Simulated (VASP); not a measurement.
# NbH2 (Fm-3m) in VASP: a series of runs

Runs on NbH2. Level: PBEsol. Tasks: single point.

Everything below comes from runs of VASP 6.6.1. Logs are shortened: lines on timing, memory, paths and dates and some standing lists are left out, and cuts for length are marked.

## 1. The cell of the first run

It takes space group Fm-3m (No. 225, cubic). Conventional cell: a = 4.448 Å, b = 4.448 Å, c = 4.448 Å, α = 90.00°, β = 90.00°, γ = 90.00°. Within 2.6 Å of Nb (site symmetry m-3m) lie 8 H at 1.93 Å. Within 2.6 Å of H (site symmetry -43m) lie 4 Nb at 1.93 Å and 6 H at 2.22 Å.

## 2. Single point, PBEsol

File INCAR:

```
PREC = Accurate
ENCUT = 520
EDIFF = 1E-6
ISMEAR = -1
SIGMA = 0.05
LREAL = False
LASPH = True
NELM = 100
ALGO = Normal
ISIF = 2
LWAVE = False
LCHARG = True
GGA = PS
LELF = True
LVHAR = True
NBANDS = 14
```

File KPOINTS:

```
Automatic mesh
0
Gamma
  16 16 16
```

File POSCAR:

```
NbH2
1.0
    0.0000000000      2.2238216865      2.2238216865
    2.2238216865      0.0000000000      2.2238216865
    2.2238216865      2.2238216865      0.0000000000
Nb H
1 2
Direct
    0.0000000000      0.0000000000      0.0000000000
    0.2500000000      0.2500000000      0.2500000000
    0.7500000000      0.7500000000      0.7500000000
```

Potentials or basis: VASP PAW PBE potentials, release 64 (Nb_sv, H).

Launch:

```
cat potpaw_PBE.64/Nb_sv/POTCAR potpaw_PBE.64/H/POTCAR > POTCAR
mpirun -np 1 vasp_std > vasp.out
```

OUTCAR:

```text
PREC = Accurate
   ENCUT = 520
   EDIFF = 1E-6
   ISMEAR = -1
   LREAL = False
   LASPH = True
   NELM = 100
   ISIF = 2
   GGA = PS

 ion  position               nearest neighbor table
   1  0.000  0.000  0.000-   3 1.93   3 1.93   3 1.93   2 1.93   3 1.93   2 1.93   2 1.93   2 1.93

   2  0.250  0.250  0.250-   1 1.93   1 1.93   1 1.93   1 1.93
   3  0.750  0.750  0.750-   1 1.93   1 1.93   1 1.93   1 1.93

  LATTYP: Found a face centered cubic cell.
 ALAT       =     4.4476433730

  Lattice vectors:

 A1 = (   0.0000000000,   2.2238216865,   2.2238216865)
 A2 = (   2.2238216865,   0.0000000000,   2.2238216865)
 A3 = (   2.2238216865,   2.2238216865,   0.0000000000)

Analysis of symmetry for initial positions (statically):
=====================================================================
 Subroutine PRICEL returns:
 Original cell was already a primitive cell.

 Routine SETGRP: Setting up the symmetry group for a
 face centered cubic supercell.

 Subroutine GETGRP returns: Found 48 space group operations
 (whereof 48 operations were pure point group operations)
 out of a pool of 48 trial point group operations.

The static configuration has the point symmetry O_h .

Analysis of symmetry for dynamics (positions and initial velocities):
=====================================================================
 Subroutine PRICEL returns:
 Original cell was already a primitive cell.

 Routine SETGRP: Setting up the symmetry group for a
 face centered cubic supercell.

 Subroutine GETGRP returns: Found 48 space group operations
 (whereof 48 operations were pure point group operations)
 out of a pool of 48 trial point group operations.

The dynamic configuration has the point symmetry O_h .

 Subroutine INISYM returns: Found 48 space group operations
 (whereof 48 operations are pure point group operations),
 and found     1 'primitive' translations

----------------------------------------------------------------------------------------

                                     Primitive cell

  volume of cell :      21.9953

  direct lattice vectors                    reciprocal lattice vectors
     0.000000000  2.223821687  2.223821687    -0.224838171  0.224838171  0.224838171
     2.223821687  0.000000000  2.223821687     0.224838171 -0.224838171  0.224838171
     2.223821687  2.223821687  0.000000000     0.224838171  0.224838171 -0.224838171

  length of vectors
     3.144958789  3.144958789  3.144958789     0.389431135  0.389431135  0.389431135

  position of ions in fractional coordinates (direct lattice)
     0.000000000  0.000000000  0.000000000
     0.250000000  0.250000000  0.250000000
     0.750000000  0.750000000  0.750000000

  ion indices of the primitive-cell ions
   primitive index   ion index
                 1           1
                 2           2
                 3           3

----------------------------------------------------------------------------------------

 KPOINTS: Automatic mesh

Automatic generation of k-mesh.
 Grid dimensions read from file:
 generate k-points for:   16   16   16

 Generating k-lattice:

  Cartesian coordinates                     Fractional coordinates (reciprocal lattice)
    -0.014052386  0.014052386  0.014052386     0.062500000  0.000000000  0.000000000
     0.014052386 -0.014052386  0.014052386     0.000000000  0.062500000  0.000000000
     0.014052386  0.014052386 -0.014052386     0.000000000  0.000000000  0.062500000

  Length of vectors
     0.024339446  0.024339446  0.024339446

  Shift w.r.t. Gamma in fractional coordinates (k-lattice)
     0.000000000  0.000000000  0.000000000

 Subroutine IBZKPT returns following result:
 ===========================================

 Found    145 irreducible k-points:

 Following reciprocal coordinates:
            Coordinates               Weight
  0.000000  0.000000  0.000000      1.000000
  0.062500  0.000000  0.000000      8.000000
  0.125000  0.000000  0.000000      8.000000
  0.187500  0.000000  0.000000      8.000000
  0.250000  0.000000  0.000000      8.000000
  0.312500  0.000000  0.000000      8.000000
[... 16 lines left out ...]
 -0.125000  0.062500  0.000000     24.000000
 -0.062500  0.062500  0.000000     12.000000
 [... further k-points ...]
   k-points           NKPTS =    145   k-points in BZ     NKDIM =    145   number of bands    NBANDS=     14
   number of dos      NEDOS =    301   number of ions     NIONS =      3
   total plane-waves  NPLWV =  13824
   dimension x,y,z NGX =    24 NGY =   24 NGZ =   24
   dimension x,y,z NGXF=    48 NGYF=   48 NGZF=   48
   ions per type =               1   2
   NGX,Y,Z   is equivalent  to a cutoff of  12.69, 12.69, 12.69 a.u.
   NGXF,Y,Z  is equivalent  to a cutoff of  25.37, 25.37, 25.37 a.u.
 SYSTEM =  unknown system
   PREC   = accura    normal or accurate (medium, high low for compatibility)
   ISTART =      0    job   : 0-new  1-cont  2-samecut
   ICHARG =      2    charge: 1-file 2-atom 10-const
   ISPIN  =      1    spin polarized calculation?
   LNONCOLLINEAR =      F non collinear calculations
   LSORBIT =      F    spin-orbit coupling
   LASPH  =      T    aspherical Exc in radial PAW
   ENCUT  =  520.0 eV  38.22 Ry    6.18 a.u.   5.85  5.85  5.85*2*pi/ulx,y,z
   NELM   =    100;   NELMIN=  2; NELMDL= -5     # of ELM steps
   EDIFF  = 0.1E-05   stopping-criterion for ELM
   LREAL  =      F    real-space projection
   EDIFFG = 0.1E-04   stopping-criterion for IOM
   NSW    =      0    number of steps for IOM
   IBRION =     -1    ionic relax: 0-MD 1-quasi-New 2-CG
   NFREE  =      0    steps in history (QN), initial steepest desc. (CG)
   ISIF   =      2    stress and relaxation
   ISYM   =      2    0-nonsym 1-usesym 2-fastsym
   POTIM  = 0.5000    time-step for ionic-motion
   TEBEG  =    0.0;   TEEND  =   0.0 temperature during run
   PSTRESS=    0.0 pullay stress
   NELECT =      15.0000    total number of electrons
   NUPDOWN=      -1.0000    fix difference up-down
   EMIN   =  10.00;   EMAX   =-10.00  energy-range for DOS
   EFERMI =   0.00;   METHOD = LEGACY
   ISMEAR =    -1;   SIGMA  =   0.05  broadening in eV -4-tet -1-fermi 0-gaus
   EFERMI_NEDOS =   21; number of points for ismear=-14 and -15
   IALGO  =     38    algorithm
   IMIX   =      4    mixing-type and parameters
     AMIX     =   0.40;   BMIX     =  1.00
     AMIX_MAG =   1.60;   BMIX_MAG =  1.00
  volume/ion in A,a.u.               =       7.33        49.48
  Fermi-wavevector in a.u.,A,eV,Ry     =   1.440993  2.723082 28.251976  2.076462
  Thomas-Fermi vector in A             =   2.559675
   LORBIT       =      0    0 simple, 1 ext, 2 COOP (PROOUT), +10 PAW based schemes
   GGA     = PS    functional components
   LHFCALC =     F    Hartree Fock is set to
   AEXX    =    0.0000 exact exchange contribution
   IVDW    =     0    specifies the selected vdW correction
   LEPSILON=     F    determine dielectric tensor
   LRPA    =     F    only Hartree local field effects (RPA)
 non-spin polarized calculation
  energy-cutoff  :      520.00
  volume of cell :       22.00
 maximum number of plane-waves:       609
   NGX = 11   NGY = 11   NGZ = 11

 number of electron      14.9999999 magnetization

 Free energy of the ion-electron system (eV)
  ---------------------------------------------------
  ext. energy  EPLUGINS =         0.00000000
  ---------------------------------------------------
  free energy    TOTEN  =       -18.47547438 eV

  energy without entropy =      -18.46854046  energy(sigma->0) =      -18.47200742

 E-fermi :  10.8395     XC(G=0): -12.5437

 val. band max:       10.8209665869   @ k =  -0.2500   0.2500   0.0625
 cond. band min:      10.8440133570   @ k =   0.2500   0.1875   0.0625
 fundamental gap:      0.0230467700
 Fermi energy:        10.8395357252

 k-point     1 :       0.0000    0.0000    0.0000
  band No.  band energies     occupation
      1     -44.3969      2.00000
      2     -20.1230      2.00000
      3     -20.1230      2.00000
      4     -20.1230      2.00000
      5      -0.2731      2.00000
      6       9.3334      2.00000
      7       9.3334      2.00000
      8       9.3334      2.00000
      9       9.6411      2.00000
     10      12.2412      0.00000
     11      12.2412      0.00000
     12      23.5882      0.00000
     13      24.4743      0.00000
     14      24.4743      0.00000

 k-point     2 :       0.0625    0.0000    0.0000
  band No.  band energies     occupation
      1     -44.3923      2.00000
      2     -20.1595      2.00000
      3     -20.1272      2.00000
      4     -20.1272      2.00000
      5      -0.1545      2.00000
      6       8.1669      2.00000
      7       9.3941      2.00000
      8       9.3941      2.00000
      9      10.9541      0.18363
     10      12.1862      0.00000
     11      12.1862      0.00000
     12      22.4094      0.00000
     13      24.7117      0.00000
     14      24.7117      0.00000

 k-point     3 :       0.1250    0.0000    0.0000
  band No.  band energies     occupation
      1     -44.3793      2.00000
      2     -20.2627      2.00000
      3     -20.1394      2.00000
      4     -20.1394      2.00000
      5       0.1835      2.00000
      6       7.0458      2.00000
      7       9.5525      2.00000
      8       9.5525      2.00000
      9      12.0662      0.00000
     10      12.0662      0.00000
     11      12.4966      0.00000
     12      21.1007      0.00000
     13      25.3918      0.00000
     14      25.3918      0.00000
[... 324 lines left out ...]
 k-point    23 :      -0.1250    0.0625    0.0000
  band No.  band energies     occupation
      1     -44.3698      2.00000
      2     -20.3243      2.00000
      3     -20.1709      2.00000
      4     -20.1389      2.00000
      5       0.4356      2.00000
      6       6.5200      2.00000
      7       9.6705      2.00000
      8       9.6733      2.00000
      9      11.7456      0.00000
     10      12.2420      0.00000
     11      13.3188      0.00000
     12      20.6751      0.00000
     13      25.1816      0.00000
     14      26.1954      0.00000

 k-point    24 :      -0.0625    0.0625    0.0000
  band No.  band energies     occupation
      1     -44.3849      2.00000
      2     -20.2114      2.00000
      3     -20.1464      2.00000
      4     -20.1288      2.00000
      5       0.0382      2.00000
      6       7.4197      2.00000
      7       9.4832      2.00000
      8       9.5110      2.00000
      9      11.9263      0.00000
     10      11.9771      0.00000
     11      12.2329      0.00000
     12      21.6372      0.00000
     13      24.7264      0.00000
     14      25.2649      0.00000

 [... further k-points ...]
[... 5 lines left out ...]
  --------------------------------------------------------------------------------------
  -------------------------------------------------------------------------------------
  Total        1.2898956      1.2898956      1.2898956     -0.0000000     -0.0000000      0.0000000
  in kB       93.9583234     93.9583234     93.9583234     -0.0000000     -0.0000000      0.0000000
  external PRESSURE =      93.9583234 kB  Pullay stress =       0.0000000 kB

 VOLUME and BASIS-vectors are now :
 -----------------------------------------------------------------------------
  energy-cutoff  :      520.00
  volume of cell :       22.00
      direct lattice vectors                 reciprocal lattice vectors
     0.000000000  2.223821687  2.223821687    -0.224838171  0.224838171  0.224838171
     2.223821687  0.000000000  2.223821687     0.224838171 -0.224838171  0.224838171
     2.223821687  2.223821687  0.000000000     0.224838171  0.224838171 -0.224838171

 POSITION                                       TOTAL-FORCE (eV/Angst)
 -----------------------------------------------------------------------------------
      0.00000      0.00000      0.00000        -0.000000      0.000000      0.000000
      1.11191      1.11191      1.11191         0.000000     -0.000000      0.000000
      3.33573      3.33573      3.33573        -0.000000     -0.000000     -0.000000
 -----------------------------------------------------------------------------------
    total drift:                               -0.000000      0.000000      0.000000

  FREE ENERGIE OF THE ION-ELECTRON SYSTEM (eV)
  ---------------------------------------------------
  free  energy   TOTEN  =       -18.4754743779 eV

  energy  without entropy=      -18.4685404641  energy(sigma->0) =      -18.47200742
```

It took 35 s on 1 thread of Oxide Virtual Turin-like, shared host; peak memory 0.14 GiB.

What came out:

```yaml
Free_energy: -18.4755 eV
Pressure: 9.4 GPa
Band_gap_on_the_k_mesh: zero (an odd number of electrons rules out a gap without spin polarisation)
```

Levels at points of the mesh, in eV from the Fermi level:
```tsv
k point	band 5	band 6	band 7	band 8	band 9	band 10	band 11	band 12
(0.00, 0.00, 0.00)	-11.11	-1.51	-1.51	-1.51	-1.20	1.40	1.40	12.75
(0.50, 0.00, 0.00)	-8.84	-4.92	-1.36	-1.36	2.95	2.95	5.09	6.85
(0.50, 0.50, 0.00)	-8.02	-4.96	-4.77	3.14	3.22	3.22	7.49	7.49
```

Caveat: the cell stands under pressure; the PAW data sets were made with another functional, which shifts forces and pressure a little; an odd number of electrons without spin polarisation forces a metal; a magnetic or distorted state may lie lower.

## 3. Single point, PBEsol

This run uses another cell than the first one, of 7.43 Å³/atom.

File INCAR:

```
PREC     = Accurate       # precision mode
ENCUT    = 520            # plane-wave cutoff, eV
EDIFF    = 1E-6           # SCF threshold, eV
ISMEAR   = -1             # smearing method
SIGMA    = 0.05           # smearing width, eV
LREAL    = F              # projectors in reciprocal space
LASPH    = T              # aspherical terms in the spheres
NELM     = 100            # most SCF steps
ALGO     = Normal         # electronic algorithm
ISIF     = 2              # what is computed and relaxed
LWAVE    = F              # write WAVECAR
LCHARG   = F              # write CHGCAR
GGA      = PS             # functional
NBANDS   = 14             # bands
```

File KPOINTS:

```
regular mesh
0
Gamma
  16 16 16
```

File POSCAR:

```
NbH2
1.0
    0.0000000000      2.2335278051      2.2335278051
    2.2335278051      0.0000000000      2.2335278051
    2.2335278051      2.2335278051      0.0000000000
Nb H
1 2
Direct
    0.0000000000      0.0000000000      0.0000000000
    0.2500000000      0.2500000000      0.2500000000
    0.7500000000      0.7500000000      0.7500000000
```

Potentials or basis: VASP PAW PBE potentials, release 64 (Nb_sv, H).

Launch:

```
cat potpaw_PBE.64/Nb_sv/POTCAR potpaw_PBE.64/H/POTCAR > POTCAR
mpirun -np 1 vasp_std > vasp.out
```

It took 30 s on 1 thread of Oxide Virtual Turin-like, shared host; peak memory 0.14 GiB.

The run converged. Its results:

| Item | Value |
| --- | --- |
| Free energy | -18.4903 eV |
| Pressure | 6.5 GPa |
| Band gap on the k mesh | zero (an odd number of electrons rules out a gap without spin polarisation) |

Levels at points of the mesh, in eV from the Fermi level:
```csv
k point,band 4,band 5,band 6,band 7,band 8,band 9,band 10,band 11,band 12,band 13
"(0.00, 0.00, 0.00)",-30.99,-11.04,-1.48,-1.48,-1.48,-1.18,1.38,1.38,12.67,13.58
"(0.50, 0.00, 0.00)",-31.10,-8.76,-4.92,-1.33,-1.33,2.89,2.89,5.09,6.71,12.75
"(0.50, 0.50, 0.00)",-31.27,-7.93,-4.97,-4.70,3.08,3.15,3.15,7.41,7.41,9.13
```

Caveat: the cell stands under pressure; the PAW data sets were made with another functional, which shifts forces and pressure a little; an odd number of electrons without spin polarisation forces a metal; a magnetic or distorted state may lie lower.

## 4. Single point, PBEsol

This run uses another cell than the first one, of 7.53 Å³/atom.

File INCAR:

```
SYSTEM = NbH2
ALGO = Normal ; EDIFF = 1E-7
ENCUT = 520 ; GGA = PS
ISIF = 2 ; ISMEAR = -1
LASPH = .True. ; LCHARG = .True.
LELF = .True. ; LREAL = .False.
LVHAR = .True. ; LWAVE = .False.
NBANDS = 14 ; NELM = 100
PREC = Accurate ; SIGMA = 0.05
```

File KPOINTS:

```
k-points
0
Gamma
  16 16 16
  0 0 0
```

File POSCAR:

```
NbH2
1.0
    0.0000000000      2.2440531135      2.2440531135
    2.2440531135      0.0000000000      2.2440531135
    2.2440531135      2.2440531135      0.0000000000
Nb H
1 2
Direct
    0.0000000000      0.0000000000      0.0000000000
    0.2500000000      0.2500000000      0.2500000000
    0.7500000000      0.7500000000      0.7500000000
```

Launch:

```
cat potpaw_PBE.64/Nb_sv/POTCAR potpaw_PBE.64/H/POTCAR > POTCAR
mpirun -np 1 vasp_std > vasp.out
```

It took 34 s on 1 thread of Oxide Virtual Turin-like, shared host; peak memory 0.14 GiB.

Results (log left out):

```yaml
Free_energy: -18.5007 eV
Pressure: 3.5 GPa
Band_gap_on_the_k_mesh: zero (an odd number of electrons rules out a gap without spin polarisation)
```

Levels at points of the mesh, in eV from the Fermi level:
| k point | band 4 | band 5 | band 6 | band 7 | band 8 | band 9 | band 10 | band 11 | band 12 | band 13 |
| --- | --- | --- | --- | --- | --- | --- | --- | --- | --- | --- |
| (0.00, 0.00, 0.00) | -31.02 | -10.97 | -1.46 | -1.46 | -1.46 | -1.15 | 1.35 | 1.35 | 12.58 | 13.52 |
| (0.50, 0.00, 0.00) | -31.12 | -8.67 | -4.93 | -1.31 | -1.31 | 2.83 | 2.83 | 5.09 | 6.57 | 12.64 |
| (0.50, 0.50, 0.00) | -31.29 | -7.83 | -4.98 | -4.62 | 3.02 | 3.09 | 3.09 | 7.33 | 7.33 | 8.95 |

Caveat: the cell stands under pressure; the PAW data sets were made with another functional, which shifts forces and pressure a little; an odd number of electrons without spin polarisation forces a metal; a magnetic or distorted state may lie lower.

## 5. The runs side by side

```csv
cell,gap on the mesh (eV),pressure (GPa)
"a = 3.145 Å, angles 60.0°, 3 atoms",none,9.4
"a = 3.159 Å, angles 60.0°, 3 atoms",none,6.5
"a = 3.174 Å, angles 60.0°, 3 atoms",none,3.5
```

Alike in all rows: task single point; level PBEsol; potentials or basis VASP PAW PBE potentials, release 64 (Nb_sv, H); no spin polarisation; k mesh 16 × 16 × 16; cutoff (eV) 520; smearing fermi-dirac 0.05 eV.

Caveats: the cell stands under pressure; the PAW data sets were made with another functional, which shifts forces and pressure a little; an odd number of electrons without spin polarisation forces a metal; a magnetic or distorted state may lie lower.

Absolute energies hang on the potentials; compare differences alone.

The gap in the log of VASP goes by the Fermi energy; the results here count the filled bands.